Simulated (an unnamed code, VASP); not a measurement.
**Two plane-wave programs on Ta**

```
CELL_PARAMETERS angstrom
-1.65249 1.65249 1.65249
1.65249 -1.65249 1.65249
1.65249 1.65249 -1.65249
ATOMIC_POSITIONS crystal
Ta 0.00000 0.00000 0.00000
```

Alike in both runs: functional r2SCAN; k mesh 24 × 24 × 24; occupations gaussian, width 0.1 eV; no spin polarisation.

The unnamed code relaxed the structure, and its values are those at the end. VASP's run is a single point on that final structure, the one shown.

```csv
,VASP,unnamed code
version,VASP 6.6.1,unnamed code
potentials or method,"VASP PAW PBE potentials, release 64 (Ta_pv)","scalar-relativistic, plane waves, PAW"
plane-wave cutoff (eV),520,600
valence electrons in the cell,11,13
```

```tsv
	VASP	unnamed code	unnamed code less VASP
gap on the k mesh at the Fermi level (eV)	none	none	-
pressure (GPa)	0.6	0.0	-0.59
```

VASP's potentials were made for PBE, not for r2SCAN. A gap of «none» marks a metal or a gap that the smearing closes. With one functional, cell and mesh, what is left measures potentials, basis and numerics. VASP's potentials hold 11 valence electrons a cell and the unnamed code's 13, so a difference there can come from the potentials and not from the codes.

Neither program's run includes spin-orbit coupling.

Cost of the runs:

- unnamed code: 14 s of wall time on 4 threads of an Intel Xeon Platinum 8259CL (Skylake/Cascade Lake), started by `dft run input.yaml --threads 4 --pin off --max-ram 10240MiB --backend cpu --events-out ev --progress --plain --runs-dir out`.

Each time is that of a single run on a host shared with other jobs, which can slow it. The unnamed code's time covers its whole relaxation, of 4 steps. The unnamed code was a development build. These times show the scale of the cost.
